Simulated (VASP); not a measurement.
A run of VASP 6.6.1 is set up as follows.

File INCAR:

```
SYSTEM = LiF
  ALGO = Normal
  EDIFF = 1E-6
  EDIFFG = -0.01
  ENCUT = 600
  GGA = PE
  IBRION = 2
  ISIF = 3
  ISMEAR = 0
  LASPH = .True.
  LCHARG = .False.
  LREAL = .False.
  LWAVE = .False.
  NELM = 60
  NSW = 100
  PREC = Accurate
  SIGMA = 0.02
```

The input KPOINTS:

```
k-points
0
Gamma
  10 10 10
  0 0 0
```

File POSCAR:

```
LiF
1.0
    0.0000000000      2.0343030395      2.0343030395
    2.0343030395      0.0000000000      2.0343030395
    2.0343030395      2.0343030395      0.0000000000
Li F
1 1
Direct
    0.5000000000      0.5000000000      0.5000000000
    0.0000000000      0.0000000000      0.0000000000
```

Potentials or basis: VASP PAW PBE potentials, release 64 (Li_sv, F).

The run is started by

```sh
$ cat potpaw_PBE.64/Li_sv/POTCAR potpaw_PBE.64/F/POTCAR > POTCAR
$ mpirun -np 1 vasp_std > vasp.out
```

(1) Predict the band gap on the k mesh.

(2) Predict the relaxed volume.

Results:

(1) 8.93 eV.

(2) 8.32 Å³/atom.

Caveat: the cutoff is under 1.25 times the usual one of these potentials, so pressure, stress and relaxed cells hold a basis-set (Pulay) error.

The PBE cell relaxation behind this (2 atoms in its input) took 19 s of wall time on one MPI rank of Intel Xeon Platinum 8259CL (Skylake/Cascade Lake). The host was shared with other jobs.
